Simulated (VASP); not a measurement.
W2SeS3 (an interface model): single point with PBEsol+D4

W2SeS3 (an interface model):

```
S W Se
1.0
     3.16011    0.00000    0.00000
    -1.58005    2.73673    0.00000
     0.00000    0.00000   24.54000
S W Se
3 2 1
Direct
  0.66667 0.33333 0.29961
  0.66667 0.33333 0.42667
  0.66667 0.33333 0.56925
  0.33333 0.66667 0.36317
  0.33333 0.66667 0.63230
  0.66667 0.33333 0.70248
```

- Program: VASP 6.6.1
- Task: single point
- Functional: PBEsol
- Dispersion: D4
- Potentials or basis: VASP PAW PBE potentials, release 64 (S, W_sv, Se)
- Cutoff: 400 eV
- k mesh: 12 × 12 × 1
- Occupations: gaussian, width 0.04 eV
- Spin: no spin polarisation

- Largest force: 0.064 eV/Å
- Band gap on the k mesh: 1.46 eV (least direct gap 1.85 eV)
- Dispersion energy per atom: -0.213 eV

Forces in eV/Å, atoms in the order of the input:
```
S    0.000  0.000 -0.020
S    0.000  0.000  0.017
S    0.000  0.000 -0.020
W    0.000  0.000 -0.002
W    0.000  0.000 -0.040
Se   0.000  0.000  0.064
```

Levels at points of the mesh, in eV from the valence-band top:
| k point | band 23 | band 24 | band 25 | band 26 | band 27 | band 28 | band 29 | band 30 |
| --- | --- | --- | --- | --- | --- | --- | --- | --- |
| (0.00, 0.00, 0.00) | -1.33 | -1.33 | -0.68 | 0.00 | 2.72 | 2.72 | 2.89 | 2.89 |
| (0.50, 0.00, 0.00) | -1.47 | -1.31 | -1.05 | -1.03 | 2.71 | 2.78 | 2.88 | 3.15 |

Wall time 3.6 min on 1 thread of Intel Xeon 8481C, on a shared host, peak memory 0.34 GiB.

Caveat: the PAW data sets were made with another functional, which shifts forces and pressure a little; spin-orbit coupling is left out, which moves the levels of the heavy elements.
